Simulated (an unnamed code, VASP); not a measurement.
**ZrO2: VASP beside the unnamed code**

```
Zr O
1.0
    -0.89183    5.24172    5.30464
     4.29745    0.00000    5.29290
     5.18927    5.24172   -0.01174
Zr O
8 16
Direct
  0.01086 0.77899 0.94529
  0.51086 0.27899 0.44529
  0.05471 0.23514 0.48914
  0.55471 0.73514 0.98914
  0.44529 0.26486 0.01086
  0.94529 0.76486 0.51086
  0.48914 0.72101 0.55471
  0.98914 0.22101 0.05471
  0.47957 0.37061 0.69427
  0.97957 0.87061 0.19427
  0.30573 0.04445 0.02043
  0.80573 0.54445 0.52043
  0.36627 0.65845 0.89047
  0.86627 0.15845 0.39047
  0.39047 0.08481 0.36627
  0.89047 0.58481 0.86627
  0.10953 0.41519 0.13373
  0.60953 0.91519 0.63373
  0.13373 0.84155 0.60953
  0.63373 0.34155 0.10953
  0.19427 0.45555 0.47957
  0.69427 0.95555 0.97957
  0.02043 0.12939 0.80573
  0.52043 0.62939 0.30573
```

Alike in both runs: task single point; functional PBE; k mesh 1 × 1 × 1; no spin polarisation.

|  | VASP | unnamed code |
| --- | --- | --- |
| version | VASP 6.6.1 | unnamed code |
| potentials or method | VASP PAW PBE potentials, release 64 (Zr_sv, O), cutoff 600 eV | plane-wave PAW DFT |
| occupations | gaussian, width 0.01 eV | fixed |
| valence electrons in the cell | 192 | 192 |

|  | VASP | unnamed code | unnamed code less VASP |
| --- | --- | --- | --- |
| rms of the force components (eV/Å) | 0.247 | 0.246 | -0.0006 |

Atom by atom the forces differ by 0.009 eV/Å (rms over components).

The k mesh is coarse, so the values compare programs but aren't converged.

Run times:

|  | VASP | unnamed code |
| --- | --- | --- |
| wall time | not given | 0.77 s |
| run on | 1 core | 8 threads |
| processor | Intel Xeon 6975P-C (Granite Rapids) | Arm Neoverse V1 |
| launch command | `mpirun -np 1 vasp_gam > vasp.out` | `dft run input.yaml --threads 8 --pin off --max-ram 18841MiB --backend cpu --events-out ev --progress --plain --runs-dir out` |

Each time is that of a single run on a shared host, so it is rough. A time includes anything else that the run computed. The unnamed code was a development build.
